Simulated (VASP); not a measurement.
# Cd (I4_1/amd) in VASP: further runs

Runs on Cd. Level: PBEsol. Tasks: single point.

All numbers are computed with VASP 6.6.1; they aren't measurements. Logs are shortened: lines on timing, memory, paths and dates and some standing lists are left out, and cuts for length are marked.

## 1. The cell of the first run

Symmetry: I4_1/amd, No. 141, tetragonal system. The conventional cell has a = 6.086 Å, b = 6.086 Å, c = 3.208 Å, α = 90.00°, β = 90.00°, γ = 90.00°. Within 4.1 Å of Cd (site symmetry -4m2) lie 10 Cd at 3.15 to 3.88 Å.

## 2. Single point, PBEsol

Input file INCAR:

```
PREC = Accurate
ENCUT = 520
EDIFF = 1E-7
ISMEAR = 0
SIGMA = 0.1
LREAL = False
LASPH = True
NELM = 60
ALGO = Fast
ISIF = 2
LWAVE = False
LCHARG = False
GGA = PS
NBANDS = 19
```

Input file KPOINTS:

```
regular mesh
0
Gamma
  6 6 6
```

Input file POSCAR:

```
Cd
1.0
   -3.0428790055      3.0428790055      1.6041475401
    3.0428790055     -3.0428790055      1.6041475401
    3.0428790055      3.0428790055     -1.6041475401
Cd
2
Direct
    0.7500000000      0.2500000000      0.5000000000
    0.0000000000      0.0000000000      0.0000000000
```

Potentials or basis: VASP PAW PBE potentials, release 64 (Cd).

Command:

```
$ cat potpaw_PBE.64/Cd/POTCAR > POTCAR
$ mpirun -np 1 vasp_std > vasp.out
```

OUTCAR:

```text
PREC = Accurate
   ENCUT = 520
   EDIFF = 1E-7
   ISMEAR = 0
   LREAL = False
   LASPH = True
   NELM = 60
   ISIF = 2
   GGA = PS

 ion  position               nearest neighbor table
   1  0.750  0.250  0.500-   2 3.15   2 3.15   2 3.15   2 3.15
   2  0.000  0.000  0.000-   1 3.15   1 3.15   1 3.15   1 3.15

  LATTYP: Found a body centered tetragonal cell.
 ALAT       =     6.0857580110
 C/A-ratio  =     0.5271808498

  Lattice vectors:

 A1 = (  -3.0428790055,   3.0428790055,   1.6041475401)
 A2 = (   3.0428790055,  -3.0428790055,   1.6041475401)
 A3 = (   3.0428790055,   3.0428790055,  -1.6041475401)

Analysis of symmetry for initial positions (statically):
=====================================================================
 Subroutine PRICEL returns:
 Original cell was already a primitive cell.

 Routine SETGRP: Setting up the symmetry group for a
 body centered tetragonal supercell.

 Subroutine GETGRP returns: Found 16 space group operations
 (whereof  8 operations were pure point group operations)
 out of a pool of 16 trial point group operations.

The static configuration has the point symmetry D_2d.
 The point group associated with its full space group is D_4h.

Analysis of symmetry for dynamics (positions and initial velocities):
=====================================================================
 Subroutine PRICEL returns:
 Original cell was already a primitive cell.

 Routine SETGRP: Setting up the symmetry group for a
 body centered tetragonal supercell.

 Subroutine GETGRP returns: Found 16 space group operations
 (whereof  8 operations were pure point group operations)
 out of a pool of 16 trial point group operations.

The dynamic configuration has the point symmetry D_2d.
 The point group associated with its full space group is D_4h.

 Subroutine INISYM returns: Found 16 space group operations
 (whereof  8 operations are pure point group operations),
 and found     1 'primitive' translations

----------------------------------------------------------------------------------------

                                     Primitive cell

  volume of cell :      59.4119

  direct lattice vectors                    reciprocal lattice vectors
    -3.042879006  3.042879006  1.604147540     0.000000000  0.164318068  0.311692028
     3.042879006 -3.042879006  1.604147540     0.164318068  0.000000000  0.311692028
     3.042879006  3.042879006 -1.604147540     0.164318068  0.164318068  0.000000000

  length of vectors
     4.592549903  4.592549903  4.592549903     0.352352590  0.352352590  0.232380841

  position of ions in fractional coordinates (direct lattice)
     0.750000000  0.250000000  0.500000000
     0.000000000  0.000000000  0.000000000

  ion indices of the primitive-cell ions
   primitive index   ion index
                 1           1
                 2           2

----------------------------------------------------------------------------------------

 KPOINTS: regular mesh

Automatic generation of k-mesh.
 Grid dimensions read from file:
 generate k-points for:    6    6    6

 Generating k-lattice:

  Cartesian coordinates                     Fractional coordinates (reciprocal lattice)
     0.000000000  0.027386345  0.051948671     0.166666667  0.000000000  0.000000000
     0.027386345  0.000000000  0.051948671     0.000000000  0.166666667  0.000000000
     0.027386345  0.027386345  0.000000000     0.000000000  0.000000000  0.166666667

  Length of vectors
     0.058725432  0.058725432  0.038730140

  Shift w.r.t. Gamma in fractional coordinates (k-lattice)
     0.000000000  0.000000000  0.000000000

 Subroutine IBZKPT returns following result:
 ===========================================

 Found     30 irreducible k-points:

 Following reciprocal coordinates:
            Coordinates               Weight
  0.000000  0.000000  0.000000      1.000000
  0.166667 -0.000000  0.000000      8.000000
  0.333333 -0.000000  0.000000      8.000000
  0.500000 -0.000000  0.000000      4.000000
  0.166667  0.166667  0.000000      8.000000
  0.333333  0.166667  0.000000     16.000000
[... 16 lines left out ...]
 -0.333333 -0.333333  0.166667      8.000000
 -0.166667 -0.333333  0.166667      8.000000
 [... further k-points ...]
   k-points           NKPTS =     30   k-points in BZ     NKDIM =     30   number of bands    NBANDS=     19
   number of dos      NEDOS =    301   number of ions     NIONS =      2
   total plane-waves  NPLWV =  46656
   dimension x,y,z NGX =    36 NGY =   36 NGZ =   36
   dimension x,y,z NGXF=    72 NGYF=   72 NGZF=   72
   ions per type =               2
   NGX,Y,Z   is equivalent  to a cutoff of  13.03, 13.03, 13.03 a.u.
   NGXF,Y,Z  is equivalent  to a cutoff of  26.06, 26.06, 26.06 a.u.
 SYSTEM =  unknown system
   PREC   = accura    normal or accurate (medium, high low for compatibility)
   ISTART =      0    job   : 0-new  1-cont  2-samecut
   ICHARG =      2    charge: 1-file 2-atom 10-const
   ISPIN  =      1    spin polarized calculation?
   LNONCOLLINEAR =      F non collinear calculations
   LSORBIT =      F    spin-orbit coupling
   LASPH  =      T    aspherical Exc in radial PAW
   ENCUT  =  520.0 eV  38.22 Ry    6.18 a.u.   8.54  8.54  8.54*2*pi/ulx,y,z
   NELM   =     60;   NELMIN=  2; NELMDL= -5     # of ELM steps
   EDIFF  = 0.1E-06   stopping-criterion for ELM
   LREAL  =      F    real-space projection
   EDIFFG = 0.1E-05   stopping-criterion for IOM
   NSW    =      0    number of steps for IOM
   IBRION =     -1    ionic relax: 0-MD 1-quasi-New 2-CG
   NFREE  =      0    steps in history (QN), initial steepest desc. (CG)
   ISIF   =      2    stress and relaxation
   ISYM   =      2    0-nonsym 1-usesym 2-fastsym
   POTIM  = 0.5000    time-step for ionic-motion
   TEBEG  =    0.0;   TEEND  =   0.0 temperature during run
   PSTRESS=    0.0 pullay stress
   NELECT =      24.0000    total number of electrons
   NUPDOWN=      -1.0000    fix difference up-down
   EMIN   =  10.00;   EMAX   =-10.00  energy-range for DOS
   EFERMI =   0.00;   METHOD = LEGACY
   ISMEAR =     0;   SIGMA  =   0.10  broadening in eV -4-tet -1-fermi 0-gaus
   EFERMI_NEDOS =   21; number of points for ismear=-14 and -15
   IALGO  =     68    algorithm
   IMIX   =      4    mixing-type and parameters
     AMIX     =   0.40;   BMIX     =  1.00
     AMIX_MAG =   1.60;   BMIX_MAG =  1.00
  volume/ion in A,a.u.               =      29.71       200.47
  Fermi-wavevector in a.u.,A,eV,Ry     =   1.210191  2.286930 19.926589  1.464563
  Thomas-Fermi vector in A             =   2.345746
   LORBIT       =      0    0 simple, 1 ext, 2 COOP (PROOUT), +10 PAW based schemes
   GGA     = PS    functional components
   LHFCALC =     F    Hartree Fock is set to
   AEXX    =    0.0000 exact exchange contribution
   IVDW    =     0    specifies the selected vdW correction
   LEPSILON=     F    determine dielectric tensor
   LRPA    =     F    only Hartree local field effects (RPA)
 non-spin polarized calculation
 RMM-DIIS sequential band-by-band and
 Gauss-broadening in eV      SIGMA  =   0.10
  energy-cutoff  :      520.00
  volume of cell :       59.41
 maximum number of plane-waves:      1622
 NGX is ok and might be reduce to    36
   NGX = 17   NGY = 17   NGZ = 17

 number of electron      23.9999999 magnetization

 Free energy of the ion-electron system (eV)
  ---------------------------------------------------
  ext. energy  EPLUGINS =         0.00000000
  ---------------------------------------------------
  free energy    TOTEN  =        -1.88799342 eV

  energy without entropy =       -1.88220999  energy(sigma->0) =       -1.88510171

 E-fermi :   0.8823     XC(G=0):  -9.5696

 val. band max:        0.8758292080   @ k =  -0.3333   0.5000   0.3333
 cond. band min:       0.9095840648   @ k =   0.3333   0.1667   0.1667
 fundamental gap:      0.0337548567
 Fermi energy:         0.8823074808

 k-point     1 :       0.0000    0.0000    0.0000
  band No.  band energies     occupation
      1      -8.1733      2.00000
      2      -8.0523      2.00000
      3      -8.0180      2.00000
      4      -7.9971      2.00000
      5      -7.4542      2.00000
      6      -7.4542      2.00000
[... 11 lines left out ...]
     18      12.4070      0.00000
     19      12.4185      0.00000

 k-point     2 :       0.1667   -0.0000    0.0000
  band No.  band energies     occupation
      1      -8.1344      2.00000
      2      -7.9836      2.00000
      3      -7.8939      2.00000
      4      -7.8121      2.00000
      5      -7.5954      2.00000
      6      -7.5606      2.00000
[... 11 lines left out ...]
     18       9.4049      0.00000
     19      10.2272      0.00000

 k-point     3 :       0.3333   -0.0000    0.0000
  band No.  band energies     occupation
      1      -8.0580      2.00000
      2      -7.9007      2.00000
      3      -7.8402      2.00000
      4      -7.7631      2.00000
      5      -7.7340      2.00000
      6      -7.5819      2.00000
[... 11 lines left out ...]
     18       8.1098      0.00000
     19       9.6558      0.00000

 k-point     4 :       0.5000   -0.0000    0.0000
  band No.  band energies     occupation
      1      -8.0328      2.00000
      2      -7.9636      2.00000
      3      -7.9090      2.00000
      4      -7.8274      2.00000
      5      -7.6677      2.00000
      6      -7.6413      2.00000
[... 407 lines left out ...]
     18      11.3592      0.00000
     19      13.0098      0.00000

 k-point    23 :      -0.3333   -0.3333    0.1667
  band No.  band energies     occupation
      1      -7.9979      2.00000
      2      -7.8891      2.00000
      3      -7.7552      2.00000
      4      -7.6867      2.00000
      5      -7.6442      2.00000
      6      -7.6408      2.00000
[... 11 lines left out ...]
     18      10.5298      0.00000
     19      12.8200      0.00000

 k-point    24 :      -0.1667   -0.3333    0.1667
  band No.  band energies     occupation
      1      -8.0468      2.00000
      2      -7.9349      2.00000
      3      -7.8786      2.00000
      4      -7.7476      2.00000
      5      -7.6978      2.00000
      6      -7.6355      2.00000
[... 11 lines left out ...]
     18       8.4074      0.00000
     19       9.9723      0.00000

 [... further k-points ...]

------------------------ aborting loop because EDIFF is reached ----------------------------------------

  FORCE on cell =-STRESS in cart. coord.  units (eV):
  Direction    XX          YY          ZZ          XY          YZ          ZX
  --------------------------------------------------------------------------------------
  -------------------------------------------------------------------------------------
  Total       -1.8735057     -1.8735057     -2.3813871      0.0000000     -0.0000000      0.0000000
  in kB      -50.5233247    -50.5233247    -64.2194978      0.0000000     -0.0000000      0.0000000
  external PRESSURE =     -55.0887157 kB  Pullay stress =       0.0000000 kB

 VOLUME and BASIS-vectors are now :
 -----------------------------------------------------------------------------
  energy-cutoff  :      520.00
  volume of cell :       59.41
      direct lattice vectors                 reciprocal lattice vectors
    -3.042879006  3.042879006  1.604147540     0.000000000  0.164318068  0.311692028
     3.042879006 -3.042879006  1.604147540     0.164318068  0.000000000  0.311692028
     3.042879006  3.042879006 -1.604147540     0.164318068  0.164318068  0.000000000

 POSITION                                       TOTAL-FORCE (eV/Angst)
 -----------------------------------------------------------------------------------
     -0.00000      3.04288      0.80207        -0.000000     -0.000000      0.000000
      0.00000      0.00000      0.00000         0.000000      0.000000     -0.000000
 -----------------------------------------------------------------------------------
    total drift:                               -0.000000      0.000000     -0.000000

  FREE ENERGIE OF THE ION-ELECTRON SYSTEM (eV)
  ---------------------------------------------------
  free  energy   TOTEN  =        -1.8879934243 eV

  energy  without entropy=       -1.8822099941  energy(sigma->0) =       -1.88510171
```

Wall time 23 s (1 thread of AMD EPYC 9R45 (Zen 5), shared host); peak memory 0.18 GiB.

What came out:

| Item | Value |
| --- | --- |
| Free energy | -1.8880 eV |
| Pressure | -5.5 GPa |
| Band gap on the k mesh | zero (bands 12 and 13 overlap by 4.58 eV) |

Caveat: the k points lie up to 0.37 Å⁻¹ apart, too coarse for converged energies and pressures of a metal; the PAW data sets were made with another functional, which shifts forces and pressure a little.

## 3. Single point, PBEsol

This run uses another cell than the first one, of 23.58 Å³/atom.

Changes to INCAR since step 2:

```diff
@@ -7,3 +7,3 @@
 LASPH = True
-NELM = 60
+NELM = 100
 ALGO = Fast
```

Input file KPOINTS:

```
Automatic mesh
0
Gamma
  14 14 14
```

Input file POSCAR:

```
Cd
1.0
   -2.8584392528      2.8584392528      1.4429259457
    2.8584392528     -2.8584392528      1.4429259457
    2.8584392528      2.8584392528     -1.4429259457
Cd
2
Direct
    0.7500000000      0.2500000000      0.5000000000
    0.0000000000      0.0000000000      0.0000000000
```

Potentials or basis: VASP PAW PBE potentials, release 64 (Cd).

Command:

```
$ cat potpaw_PBE.64/Cd/POTCAR > POTCAR
$ mpirun -np 1 vasp_std > vasp.out
```

It took 1.7 min on 1 thread of AMD EPYC 9R45 (Zen 5), shared host; peak memory 0.28 GiB.

The run converged. Its results:

| Quantity | Value |
| --- | --- |
| Free energy | -2.1060 eV |
| Pressure | 0.3 GPa |
| Band gap on the k mesh | zero (bands 12 and 13 overlap by 5.73 eV) |

Stress tensor (GPa, compression positive):
```
0.27 0.00 0.00
0.00 0.27 0.00
0.00 0.00 0.36
```

Levels at points of the mesh, in eV from the Fermi level:
```
           k point  band 9  band 10  band 11  band 12  band 13  band 14  band 15  band 16
(0.00, 0.00, 0.00)   -8.22    -8.15    -7.84     1.18     1.18     2.47     5.94    10.62
(0.50, 0.00, 0.00)   -8.07    -7.86    -1.76    -1.17     2.08     3.09     3.68     6.17
(0.50, 0.50, 0.00)   -8.20    -8.20    -5.50    -5.50     4.60     4.60     5.90     5.90
(0.50, 0.50, 0.50)   -8.30    -8.30    -2.66    -2.66    -2.50    -2.50    11.89    11.89
```

Caveat: the PAW data sets were made with another functional, which shifts forces and pressure a little.
